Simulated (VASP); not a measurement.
Input of a VASP 6.6.1 run:

INCAR

```
SYSTEM = Ca2I
PREC     = Accurate       ! precision mode
ENCUT    = 600            ! plane-wave cutoff, eV
EDIFF    = 1E-7           ! SCF threshold, eV
ISMEAR   = 0              ! smearing method
SIGMA    = 0.1            ! smearing width, eV
LREAL    = .False.        ! projectors in reciprocal space
LASPH    = .True.         ! aspherical terms in the spheres
NELM     = 80             ! most SCF steps
ALGO     = Normal         ! electronic algorithm
ISIF     = 3              ! what is computed and relaxed
LWAVE    = .False.        ! write WAVECAR
LCHARG   = .False.        ! write CHGCAR
GGA      = PE             ! functional
IBRION   = 2              ! ionic algorithm
NSW      = 90             ! ionic steps
EDIFFG   = -0.04          ! ionic threshold
```

The input KPOINTS:

```
regular mesh
0
Gamma
  4 4 4
  0 0 0
```

POSCAR

```
Ca2I
1.0
    0.0000000000      3.6448728405      3.6448728405
    3.6448728405      0.0000000000      3.6448728405
    3.6448728405      3.6448728405      0.0000000000
Ca I
2 1
Direct
    0.2500000000      0.2500000000      0.2500000000
    0.7500000000      0.7500000000      0.7500000000
    0.0000000000      0.0000000000      0.0000000000
```

Potentials or basis: VASP PAW PBE potentials, release 64 (Ca_sv, I).

Launch:

```sh
$ cat potpaw_PBE.64/Ca_sv/POTCAR potpaw_PBE.64/I/POTCAR > POTCAR
$ mpirun -np 1 vasp_std > vasp.out
```

Question: Estimate the relaxed volume.

Answer: 40.33 Å³/atom.

Question: Estimate the band gap on the k mesh.

Answer: Zero (an odd number of electrons rules out a gap without spin polarisation).

Step by step:
```tsv
step	energy change (eV)	largest force (eV/Å)	pressure (GPa)	volume (Å³)
1	0.0000	0.0000	4.58	96.84
2	-0.2494	0.0000	1.49	110.37
3	-0.2921	0.0000	-0.07	120.98
```

Caveat: the k points lie up to 0.35 Å⁻¹ apart in the final cell, too coarse for converged energies and pressures of a metal; the volume moved by over 15 % at a fixed basis, so the end points are rough; spin-orbit coupling is left out, which moves the levels of the heavy elements.

Timing: the PBE cell relaxation behind this (3 atoms in its input) took 49 s on one MPI rank of Intel Xeon Platinum 8488C (Sapphire Rapids). The host was shared with other jobs, which can slow a run.
